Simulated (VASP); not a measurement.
Set up this calculation in VASP 6.6.1, as the native input.

```yaml
Task: single point
Functional: PBEsol
Potentials_or_basis: VASP PAW PBE potentials, release 64 (Te, Mo_sv)
Cutoff: 520 eV
k_mesh: 9 × 9 × 2
Occupations: fermi-dirac, width 0.05 eV
Spin: no spin polarisation
Hubbard_terms: Mo d U = 6.0 eV
Dipole_correction: no
Further_INCAR_settings: ALGO = Normal; EDIFF = 1e-06; NBANDS = 35
```

The structure of Te2Mo lies in POSCAR:

```
Te2Mo
1.0
    3.5182000000      0.0000000000      0.0000000000
   -1.7591000000      3.0468505756      0.0000000000
    0.0000000000      0.0000000000     13.9736000000
Te Mo
4 2
Direct
    0.6666666667      0.3333333333      0.3790000000
    0.3333333333      0.6666666667      0.8790000000
    0.6666666667      0.3333333333      0.1210000000
    0.3333333333      0.6666666667      0.6210000000
    0.6666666667      0.3333333333      0.7500000000
    0.3333333333      0.6666666667      0.2500000000
```

These files were run (other wordings do the same):

INCAR

```
SYSTEM = Te2Mo
PREC = Accurate
ENCUT = 520
EDIFF = 1E-6
ISMEAR = -1
SIGMA = 0.05
LREAL = .False.
LASPH = .True.
NELM = 150
ALGO = Normal
ISIF = 2
LWAVE = .False.
LCHARG = .False.
LMAXMIX = 4
LDAU = .True.
LDAUTYPE = 2
LDAUL = -1 2
LDAUU = 0 6
LDAUJ = 0 0
LDAUPRINT = 1
GGA = PS
NBANDS = 35
```

KPOINTS

```
Automatic mesh
0
Gamma
  9 9 2
  0 0 0
```

Potentials or basis: VASP PAW PBE potentials, release 64 (Te, Mo_sv).

The run is started by

```console
$ cat potpaw_PBE.64/Te/POTCAR potpaw_PBE.64/Mo_sv/POTCAR > POTCAR
$ mpirun -np 1 vasp_std > vasp.out
```

Results of the run:

```json
{
 "Pressure": "1.1 GPa",
 "Largest force": "0.264 eV/Å",
 "Band gap on the k mesh": "0.73 eV (least direct gap 1.04 eV)"
}
```

Caveat: the PAW data sets were made with another functional, which shifts forces and pressure a little; spin-orbit coupling is left out, which moves the levels of the heavy elements; this functional lacks dispersion, which binds layers or chains, so the pressure and a relaxed spacing across them are unreliable; the U is typed as a test and isn't derived for this compound.

Wall time 75 s on 1 thread of AMD EPYC 9R45 96-Core Processor (Zen 5), with other jobs on the host, peak memory 0.3 GiB.
